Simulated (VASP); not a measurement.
Runs of VASP 6.6.1 on CoCN. The structure is that of space group R3m (No. 160), or close to it. The cells are those of the table. 

```csv
level,potentials or basis,cell,cutoff (eV),smearing,gap on the mesh (eV),pressure (GPa),largest force (eV/Å)
PBE,"VASP PAW PBE potentials, release 64 (Co, C, N)","a = 3.954 Å, angles 41.5°, 3 atoms",600,fermi-dirac 0.34 eV,none,(a),0.11
PBE,"VASP PAW PBE potentials, release 64 (Co, C, N)","a = 4.337 Å, angles 41.5°, 3 atoms",600,fermi-dirac 0.272114 eV,none,-40.1,4.17
PBE,"VASP PAW PBE potentials, release 64 (Co, C, N)","a = 3.954 Å, angles 41.5°, 3 atoms",600,methfessel-paxton 0.061 eV,none,-0.8,0.16
PBE,"VASP PAW PBE potentials, release 64 (Co, C, N)","a = 3.954 Å, angles 41.5°, 3 atoms",600,methfessel-paxton 0.1 eV,none,-0.8,0.15
LDA,"VASP PAW LDA potentials, release 64 (Co_sv, C, N)","a = 3.954 Å, angles 41.5°, 3 atoms",700,gaussian 0.1 eV,none,-17.3,0.29
```

Alike in all rows: task single point; no spin polarisation; k mesh 6 × 6 × 6.

Problem. Fill in the values left out.

Solution. (a) 2.4.

Caveats: all runs use coarse meshes; the run has no spin polarisation; so wide a smearing shifts energies and pressures (at least some runs); forces of over 1 eV/Å act on the atoms, so gaps and moduli don't describe the material at rest (at least some runs).

A gap of «none» marks levels without a gap at the run's occupations.

The runs don't all hold the same shells in valence.

Wall time of the runs with 3 atoms in the input: PBE single point (4 runs), 12 to 28 s each on one MPI rank of Intel Xeon 8481C; LDA single point, 1.9 min on one MPI rank of AMD EPYC 7R43 (Zen 3). Launch command: `mpirun -np 1 vasp_std > vasp.out`. This isn't a like-for-like benchmark. The hosts were shared, so the times are rough.
